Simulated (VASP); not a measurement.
# In: single point with PBE

Crystal: In.

```
CELL_PARAMETERS angstrom
3.35336 0.00000 0.00000
-1.67668 2.90409 0.00000
0.00000 0.00000 8.65266
ATOMIC_POSITIONS crystal
In 0.66667 0.33333 0.67966
In 0.66667 0.33333 0.32034
In 0.00000 0.00000 0.00000
```

The cell was generated, and may not be a known phase.

- Program: VASP 6.6.1
- Task: single point
- Functional: PBE
- Potentials or basis: VASP PAW PBE potentials, release 64 (In_d)
- Cutoff: 520 eV
- k mesh: 18 × 18 × 6
- Occupations: gaussian, width 0.1 eV
- Spin: no spin polarisation

- Pressure: 0.0 GPa
- Band gap on the k mesh: zero (an odd number of electrons rules out a gap without spin polarisation)

Levels at points of the mesh, in eV from the Fermi level:
```csv
k point,band 16,band 17,band 18,band 19,band 20,band 21,band 22,band 23
"(0.00, 0.00, 0.00)",-9.16,-7.16,-6.70,-0.20,0.13,8.30,8.30,9.03
"(0.50, 0.00, 0.00)",-4.69,-3.92,-2.74,-2.28,-1.76,-1.23,3.63,3.90
"(0.00, 0.00, 0.50)",-8.81,-8.40,-4.78,-3.26,4.47,5.01,8.77,8.77
"(0.50, 0.00, 0.50)",-4.27,-4.16,-3.48,-2.79,-0.27,0.06,0.73,3.03
```

It took 3.7 min on 1 thread of Intel(R) Xeon(R) 6975P-C (Granite Rapids) (shared host), peak memory 0.38 GiB.

Caveat: spin-orbit coupling is left out, which moves the levels of the heavy elements.
